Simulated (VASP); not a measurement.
Tl, 1 atom in the cell. It takes space group Im-3m (No. 229, cubic). The conventional cell has a = 3.756 Å, b = 3.756 Å, c = 3.756 Å, α = 90.00°, β = 90.00°, γ = 90.00°. Within 4.3 Å of Tl (site symmetry m-3m) lie 14 Tl at 3.25 to 3.76 Å. This isn't the form of Tl at room conditions, which is hcp.

* Program: VASP 6.6.1
* Task: single point
* Functional: r2SCAN
* Potentials or basis: VASP PAW PBE potentials, release 64 (Tl_d)
* Cutoff: 520 eV
* k mesh: 13 × 13 × 13
* Occupations: fermi-dirac, width 0.1 eV
* Spin: no spin polarisation
* Dipole correction: no
* Further INCAR settings: ALGO = Normal; EDIFF = 1e-06; NBANDS = 12

Potentials or basis: VASP PAW PBE potentials, release 64 (Tl_d).

Run with:

```console
$ cat potpaw_PBE.64/Tl_d/POTCAR > POTCAR
$ cp INCAR.step1 INCAR
$ mpirun -np 1 vasp_std > vasp.out
$ cp INCAR.step2 INCAR
$ mpirun -np 1 vasp_std > vasp.out
```

Hardware: 1 thread of Intel Xeon 8259CL, with other jobs on the host.

Task: How long does it take, and how much memory?

Result: Run time: 85 s on 1 thread of Intel Xeon 8259CL (shared host), peak memory 0.16 GiB. Counts: k points 84.
